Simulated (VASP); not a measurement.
WS2, 3 atoms in the cell. The cell holds a slab with vacuum, 3 atoms: a = 3.180 Å, b = 3.180 Å, c = 30.833 Å, α = 90.00°, β = 90.00°, γ = 120.00°. 

```yaml
Program: VASP 6.6.1
Task: single point
Functional: r2SCAN
Potentials_or_basis: VASP PAW PBE potentials, release 64 (W_sv, S)
Cutoff: 520 eV
k_mesh: 12 × 12 × 1
Occupations: gaussian, width 0.01 eV
Spin: no spin polarisation
Dipole_correction: yes
Further_INCAR_settings: ALGO = Normal; EDIFF = 1e-06; NBANDS = 20
```

Potentials or basis: VASP PAW PBE potentials, release 64 (W_sv, S).

Launch:

```bash
$ cat potpaw_PBE.64/W_sv/POTCAR potpaw_PBE.64/S/POTCAR > POTCAR
$ cp INCAR.step1 INCAR
$ mpirun -np 1 vasp_std > vasp.out
$ cp INCAR.step2 INCAR
$ mpirun -np 1 vasp_std > vasp.out
```

Hardware: 1 thread of AMD EPYC 7R13, on a shared host.

Question: How long does it take, and how much memory?

Answer: Run time: 16 min on 1 thread of AMD EPYC 7R13 (shared host), peak memory 0.44 GiB. Counts: k points 19.
